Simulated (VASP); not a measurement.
# TiAl3 (Pm-3m) in VASP: single point with PBEsol

Aim: the single point of TiAl3 with PBEsol.

Everything below comes from runs of VASP 6.6.1. Logs are shortened: lines on timing, memory, paths and dates and some standing lists are left out, and cuts for length are marked.

### 1 The cell of the first run

It takes space group Pm-3m (No. 221, cubic). Conventional cell: a = 3.948 Å, b = 3.948 Å, c = 3.948 Å, α = 90.00°, β = 90.00°, γ = 90.00°. Within 3.7 Å of Ti (site symmetry m-3m) lie 12 Al at 2.79 Å. Al (site symmetry 4/mmm) has 4 Ti at 2.79 Å and 8 Al at 2.79 Å within 3.7 Å.

### 2 Single point, PBEsol

INCAR reads:

```
  PREC = Accurate
  ENCUT = 500
  EDIFF = 1E-6
  ISMEAR = 0
  SIGMA = 0.1
  LREAL = F
  LASPH = T
  NELM = 120
  ALGO = Normal
  ISIF = 2
  LWAVE = F
  LCHARG = F
  GGA = PS
  NBANDS = 18
  GGA_COMPAT = F
```

KPOINTS reads:

```
regular mesh
0
Gamma
  10 10 10
```

POSCAR reads:

```
TiAl3
1.0
    3.9483448105      0.0000000000      0.0000000000
    0.0000000000      3.9483448105      0.0000000000
    0.0000000000      0.0000000000      3.9483448105
Ti Al
1 3
Direct
    0.0000000000      0.0000000000      0.0000000000
    0.5000000000      0.5000000000      0.0000000000
    0.5000000000      0.0000000000      0.5000000000
    0.0000000000      0.5000000000      0.5000000000
```

Potentials or basis: VASP PAW PBE potentials, release 64 (Ti_sv, Al).

Launch:

```bash
$ cat potpaw_PBE.64/Ti_sv/POTCAR potpaw_PBE.64/Al/POTCAR > POTCAR
$ mpirun -np 1 vasp_std > vasp.out
```

OUTCAR:

```text
PREC = Accurate
   ENCUT = 500
   EDIFF = 1E-6
   ISMEAR = 0
   LREAL = F
   LASPH = T
   NELM = 120
   ISIF = 2
   GGA = PS

 ion  position               nearest neighbor table
   1  0.000  0.000  0.000-   2 2.79   3 2.79   4 2.79   3 2.79   4 2.79   2 2.79   4 2.79   4 2.79
                             2 2.79   3 2.79   3 2.79   2 2.79
   2  0.500  0.500  0.000-   1 2.79   3 2.79   4 2.79   3 2.79   4 2.79   1 2.79   3 2.79   3 2.79
                             1 2.79   4 2.79   4 2.79   1 2.79
   3  0.500  0.000  0.500-   1 2.79   2 2.79   4 2.79   1 2.79   2 2.79   2 2.79   4 2.79   2 2.79
                             1 2.79   4 2.79   1 2.79   4 2.79
   4  0.000  0.500  0.500-   1 2.79   2 2.79   3 2.79   1 2.79   2 2.79   1 2.79   3 2.79   1 2.79
                             2 2.79   3 2.79   2 2.79   3 2.79

  LATTYP: Found a simple cubic cell.
 ALAT       =     3.9483448105

  Lattice vectors:

 A1 = (   3.9483448105,   0.0000000000,   0.0000000000)
 A2 = (   0.0000000000,   3.9483448105,   0.0000000000)
 A3 = (   0.0000000000,   0.0000000000,   3.9483448105)

Analysis of symmetry for initial positions (statically):
=====================================================================
 Subroutine PRICEL returns:
 Original cell was already a primitive cell.

 Routine SETGRP: Setting up the symmetry group for a
 simple cubic supercell.

 Subroutine GETGRP returns: Found 48 space group operations
 (whereof 48 operations were pure point group operations)
 out of a pool of 48 trial point group operations.

The static configuration has the point symmetry O_h .

Analysis of symmetry for dynamics (positions and initial velocities):
=====================================================================
 Subroutine PRICEL returns:
 Original cell was already a primitive cell.

 Routine SETGRP: Setting up the symmetry group for a
 simple cubic supercell.

 Subroutine GETGRP returns: Found 48 space group operations
 (whereof 48 operations were pure point group operations)
 out of a pool of 48 trial point group operations.

The dynamic configuration has the point symmetry O_h .

 Subroutine INISYM returns: Found 48 space group operations
 (whereof 48 operations are pure point group operations),
 and found     1 'primitive' translations

----------------------------------------------------------------------------------------

                                     Primitive cell

  volume of cell :      61.5524

  direct lattice vectors                    reciprocal lattice vectors
     3.948344811  0.000000000  0.000000000     0.253270686  0.000000000  0.000000000
     0.000000000  3.948344811  0.000000000     0.000000000  0.253270686  0.000000000
     0.000000000  0.000000000  3.948344811     0.000000000  0.000000000  0.253270686

  length of vectors
     3.948344811  3.948344811  3.948344811     0.253270686  0.253270686  0.253270686

  position of ions in fractional coordinates (direct lattice)
     0.000000000  0.000000000  0.000000000
     0.500000000  0.500000000  0.000000000
     0.500000000  0.000000000  0.500000000
     0.000000000  0.500000000  0.500000000

  ion indices of the primitive-cell ions
   primitive index   ion index
                 1           1
                 2           2
                 3           3
                 4           4

----------------------------------------------------------------------------------------

 KPOINTS: regular mesh

Automatic generation of k-mesh.
 Grid dimensions read from file:
 generate k-points for:   10   10   10

 Generating k-lattice:

  Cartesian coordinates                     Fractional coordinates (reciprocal lattice)
     0.025327069  0.000000000  0.000000000     0.100000000  0.000000000  0.000000000
     0.000000000  0.025327069  0.000000000     0.000000000  0.100000000  0.000000000
     0.000000000  0.000000000  0.025327069     0.000000000  0.000000000  0.100000000

  Length of vectors
     0.025327069  0.025327069  0.025327069

  Shift w.r.t. Gamma in fractional coordinates (k-lattice)
     0.000000000  0.000000000  0.000000000

 Subroutine IBZKPT returns following result:
 ===========================================

 Found     56 irreducible k-points:

 Following reciprocal coordinates:
            Coordinates               Weight
  0.000000  0.000000  0.000000      1.000000
  0.100000  0.000000  0.000000      6.000000
  0.200000  0.000000  0.000000      6.000000
  0.300000  0.000000  0.000000      6.000000
  0.400000  0.000000  0.000000      6.000000
  0.500000  0.000000  0.000000      3.000000
[... 16 lines left out ...]
  0.200000  0.100000  0.100000     24.000000
  0.300000  0.100000  0.100000     24.000000
 [... further k-points ...]
   k-points           NKPTS =     56   k-points in BZ     NKDIM =     56   number of bands    NBANDS=     18
   number of dos      NEDOS =    301   number of ions     NIONS =      4
   total plane-waves  NPLWV =  27000
   dimension x,y,z NGX =    30 NGY =   30 NGZ =   30
   dimension x,y,z NGXF=    60 NGYF=   60 NGZF=   60
   ions per type =               1   3
   NGX,Y,Z   is equivalent  to a cutoff of  12.63, 12.63, 12.63 a.u.
   NGXF,Y,Z  is equivalent  to a cutoff of  25.26, 25.26, 25.26 a.u.
 SYSTEM =  unknown system
   PREC   = accura    normal or accurate (medium, high low for compatibility)
   ISTART =      0    job   : 0-new  1-cont  2-samecut
   ICHARG =      2    charge: 1-file 2-atom 10-const
   ISPIN  =      1    spin polarized calculation?
   LNONCOLLINEAR =      F non collinear calculations
   LSORBIT =      F    spin-orbit coupling
   LASPH  =      T    aspherical Exc in radial PAW
   ENCUT  =  500.0 eV  36.75 Ry    6.06 a.u.   7.20  7.20  7.20*2*pi/ulx,y,z
   NELM   =    120;   NELMIN=  2; NELMDL= -5     # of ELM steps
   EDIFF  = 0.1E-05   stopping-criterion for ELM
   LREAL  =      F    real-space projection
   EDIFFG = 0.1E-04   stopping-criterion for IOM
   NSW    =      0    number of steps for IOM
   IBRION =     -1    ionic relax: 0-MD 1-quasi-New 2-CG
   NFREE  =      0    steps in history (QN), initial steepest desc. (CG)
   ISIF   =      2    stress and relaxation
   ISYM   =      2    0-nonsym 1-usesym 2-fastsym
   POTIM  = 0.5000    time-step for ionic-motion
   TEBEG  =    0.0;   TEEND  =   0.0 temperature during run
   PSTRESS=    0.0 pullay stress
   NELECT =      21.0000    total number of electrons
   NUPDOWN=      -1.0000    fix difference up-down
   EMIN   =  10.00;   EMAX   =-10.00  energy-range for DOS
   EFERMI =   0.00;   METHOD = LEGACY
   ISMEAR =     0;   SIGMA  =   0.10  broadening in eV -4-tet -1-fermi 0-gaus
   EFERMI_NEDOS =   21; number of points for ismear=-14 and -15
   IALGO  =     38    algorithm
   IMIX   =      4    mixing-type and parameters
     AMIX     =   0.40;   BMIX     =  1.00
     AMIX_MAG =   1.60;   BMIX_MAG =  1.00
  volume/ion in A,a.u.               =      15.39       103.84
  Fermi-wavevector in a.u.,A,eV,Ry     =   1.143930  2.161715 17.804261  1.308576
  Thomas-Fermi vector in A             =   2.280624
   LORBIT       =      0    0 simple, 1 ext, 2 COOP (PROOUT), +10 PAW based schemes
   GGA     = PS    functional components
   LHFCALC =     F    Hartree Fock is set to
   AEXX    =    0.0000 exact exchange contribution
   IVDW    =     0    specifies the selected vdW correction
   LEPSILON=     F    determine dielectric tensor
   LRPA    =     F    only Hartree local field effects (RPA)
 non-spin polarized calculation
 Gauss-broadening in eV      SIGMA  =   0.10
  energy-cutoff  :      500.00
  volume of cell :       61.55
 maximum number of plane-waves:      1596
 NGX is ok and might be reduce to    30

 number of electron      20.9999997 magnetization

 Free energy of the ion-electron system (eV)
  ---------------------------------------------------
  ext. energy  EPLUGINS =         0.00000000
  ---------------------------------------------------
  free energy    TOTEN  =       -22.12672146 eV

  energy without entropy =      -22.11586991  energy(sigma->0) =      -22.12129569

 E-fermi :   9.1327     XC(G=0): -10.9373

 val. band max:        9.1172369905   @ k =   0.4000   0.4000   0.1000
 cond. band min:       9.1613208552   @ k =   0.1000   0.1000   0.1000
 fundamental gap:      0.0440838647
 Fermi energy:         9.1327434447

 k-point     1 :       0.0000    0.0000    0.0000
  band No.  band energies     occupation
      1     -47.5946      2.00000
      2     -24.0030      2.00000
      3     -24.0030      2.00000
      4     -24.0030      2.00000
      5      -1.7485      2.00000
      6       5.9865      2.00000
[... 10 lines left out ...]
     17      14.8437      0.00000
     18      14.8437      0.00000

 k-point     2 :       0.1000    0.0000    0.0000
  band No.  band energies     occupation
      1     -47.5945      2.00000
      2     -24.0051      2.00000
      3     -24.0029      2.00000
      4     -24.0029      2.00000
      5      -1.6508      2.00000
      6       5.2516      2.00000
[... 10 lines left out ...]
     17      14.7076      0.00000
     18      14.7077      0.00000

 k-point     3 :       0.2000    0.0000    0.0000
  band No.  band energies     occupation
      1     -47.5943      2.00000
      2     -24.0104      2.00000
      3     -24.0025      2.00000
      4     -24.0025      2.00000
      5      -1.3603      2.00000
      6       4.0537      2.00000
[... 10 lines left out ...]
     17      14.0617      0.00000
     18      14.0617      0.00000

 k-point     4 :       0.3000    0.0000    0.0000
  band No.  band energies     occupation
      1     -47.5940      2.00000
      2     -24.0170      2.00000
      3     -24.0020      2.00000
      4     -24.0020      2.00000
      5      -0.8862      2.00000
      6       2.8474      2.00000
[... 375 lines left out ...]
      4     -24.0047      2.00000
      5      -1.4568      2.00000
      6       5.2461      2.00000
[... 10 lines left out ...]
     17      14.4272      0.00000
     18      14.5305      0.00000

 k-point    23 :       0.2000    0.1000    0.1000
  band No.  band energies     occupation
      1     -47.5941      2.00000
      2     -24.0100      2.00000
      3     -24.0045      2.00000
      4     -24.0043      2.00000
      5      -1.1693      2.00000
      6       4.1960      2.00000
[... 10 lines left out ...]
     17      13.9551      0.00000
     18      13.9702      0.00000

 k-point    24 :       0.3000    0.1000    0.1000
  band No.  band energies     occupation
      1     -47.5938      2.00000
      2     -24.0165      2.00000
      3     -24.0040      2.00000
      4     -24.0038      2.00000
      5      -0.7006      2.00000
      6       3.0115      2.00000
[... 10 lines left out ...]
     17      13.3826      0.00000
     18      14.6980      0.00000

 [... further k-points ...]

------------------------ aborting loop because EDIFF is reached ----------------------------------------

  FORCE on cell =-STRESS in cart. coord.  units (eV):
  Direction    XX          YY          ZZ          XY          YZ          ZX
  --------------------------------------------------------------------------------------
  -------------------------------------------------------------------------------------
  Total       -0.0062111     -0.0062111     -0.0062111     -0.0000000      0.0000000     -0.0000000
  in kB       -0.1616711     -0.1616711     -0.1616711     -0.0000000      0.0000000     -0.0000000
  external PRESSURE =      -0.1616711 kB  Pullay stress =       0.0000000 kB

 VOLUME and BASIS-vectors are now :
 -----------------------------------------------------------------------------
  energy-cutoff  :      500.00
  volume of cell :       61.55
      direct lattice vectors                 reciprocal lattice vectors
     3.948344811  0.000000000  0.000000000     0.253270686  0.000000000  0.000000000
     0.000000000  3.948344811  0.000000000     0.000000000  0.253270686  0.000000000
     0.000000000  0.000000000  3.948344811     0.000000000  0.000000000  0.253270686

 POSITION                                       TOTAL-FORCE (eV/Angst)
 -----------------------------------------------------------------------------------
      0.00000      0.00000      0.00000         0.000000      0.000000      0.000000
      1.97417      1.97417      0.00000         0.000000      0.000000      0.000000
      1.97417      0.00000      1.97417         0.000000      0.000000      0.000000
      0.00000      1.97417      1.97417         0.000000      0.000000      0.000000
 -----------------------------------------------------------------------------------
    total drift:                                0.000000     -0.000000      0.000000

  FREE ENERGIE OF THE ION-ELECTRON SYSTEM (eV)
  ---------------------------------------------------
  free  energy   TOTEN  =       -22.1267214636 eV

  energy  without entropy=      -22.1158699119  energy(sigma->0) =      -22.12129569
```

Wall time 1.8 min (1 thread of Intel Xeon 8481C, shared host); peak memory 0.2 GiB.

What came out:

| Item | Value |
| --- | --- |
| Free energy | -22.1267 eV |
| Pressure | 0.0 GPa |
| Band gap on the k mesh | zero (an odd number of electrons rules out a gap without spin polarisation) |

Caveat: the PAW data sets were made with another functional, which shifts forces and pressure a little.

The gap in the log of VASP goes by the Fermi energy; the results here count the filled bands.